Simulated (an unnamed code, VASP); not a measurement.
WS2 in VASP and in the unnamed code

```
CELL_PARAMETERS angstrom
3.18352 0.00000 0.00000
-1.59176 2.75701 0.00000
0.00000 0.00000 16.95058
ATOMIC_POSITIONS crystal
W 0.33333 0.66667 0.00000
S 0.71922 0.37180 0.90800
S 0.66667 0.33333 0.09200
```

Alike in both runs: task single point; functional LDA; k mesh 12 × 12 × 2; occupations gaussian, width 0.05 eV; no spin polarisation.

|  | VASP | unnamed code |
| --- | --- | --- |
| version | VASP 6.6.1 | unnamed code |
| potentials or method | VASP PAW LDA potentials, release 64 (W_sv, S) | scalar-relativistic, plane waves, PAW |
| plane-wave cutoff (eV) | 500 | 420 |
| valence electrons in the cell | 26 | 26 |

```csv
,VASP,unnamed code,unnamed code less VASP
gap on the k mesh at the Fermi level (eV),1.77,1.76,-0.011
least direct gap on the mesh (eV),1.77,1.76,-0.011
rms of the force components (eV/Å),0.782,0.783,+0.0009
```

LDA's correlation is that of Perdew and Zunger in VASP and of Perdew and Wang (1992) in the unnamed code. Atom by atom the forces differ by 0.022 eV/Å (rms over components).

Neither program's run includes spin-orbit coupling.

Cost of the runs:

|  | VASP | unnamed code |
| --- | --- | --- |
| wall time | not given | 32 s |
| run on | 1 core | 1 thread |
| processor | Intel Xeon 6975P-C (Granite Rapids) | Intel Xeon at 2.7 GHz |
| launch command | `mpirun -np 1 vasp_std > vasp.out` | `dft run input.yaml --threads 1 --pin off --max-ram 2560MiB --backend cpu --events-out ev --progress --plain --runs-dir out` |

Each time is that of a single run on a shared host, so it is rough. A time includes anything else that the run computed. The unnamed code was a development build.
